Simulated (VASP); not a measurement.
W:

```
W
1.0
    -1.58234    1.58234    1.58234
     1.58234   -1.58234    1.58234
     1.58234    1.58234   -1.58234
W
1
Direct
  0.00000 0.00000 0.00000
```

```yaml
Program: VASP 6.6.1
Task: relaxation of cell and atoms
Functional: LDA
Potentials_or_basis: VASP PAW LDA potentials, release 64 (W_sv)
Cutoff: 500 eV
k_mesh: 8 × 8 × 8
Occupations: gaussian, width 0.1 eV
Spin: no spin polarisation
```

At the start: pressure -6.5 GPa; volume 15.85 Å³/atom.

Question: How do energy, volume and symmetry change on relaxing?

Answer: Over 3 steps the energy falls by 6.5 meV/atom and the volume is 15.54 Å³/atom (-1.9 %); space group Im-3m (No. 229, to 0.1 Å) before and after.

Step by step:
```csv
step,energy change (eV),largest force (eV/Å),pressure (GPa),volume (Å³)
1,0.0000,0.0000,-6.53,15.85
2,0.0921,0.0000,30.09,14.41
3,-0.0065,0.0000,-0.24,15.54
```

Final structure:
```cif
data_structure
_symmetry_space_group_name_H-M 'P 1'
_symmetry_Int_Tables_number 1
_cell_length_a 2.7231
_cell_length_b 2.7231
_cell_length_c 2.7231
_cell_angle_alpha 109.471
_cell_angle_beta 109.471
_cell_angle_gamma 109.471
_cell_volume 15.54
loop_
_atom_site_label
_atom_site_type_symbol
_atom_site_fract_x
_atom_site_fract_y
_atom_site_fract_z
_atom_site_occupancy
W1 W 0.00000 0.00000 0.00000 1
```

Cost: the LDA cell relaxation behind this needed 6.8 s (wall time) on one MPI rank of Intel Xeon 8481C. The command was `mpirun -np 1 vasp_std > vasp.out`. The host was shared with other jobs, which can slow a run.
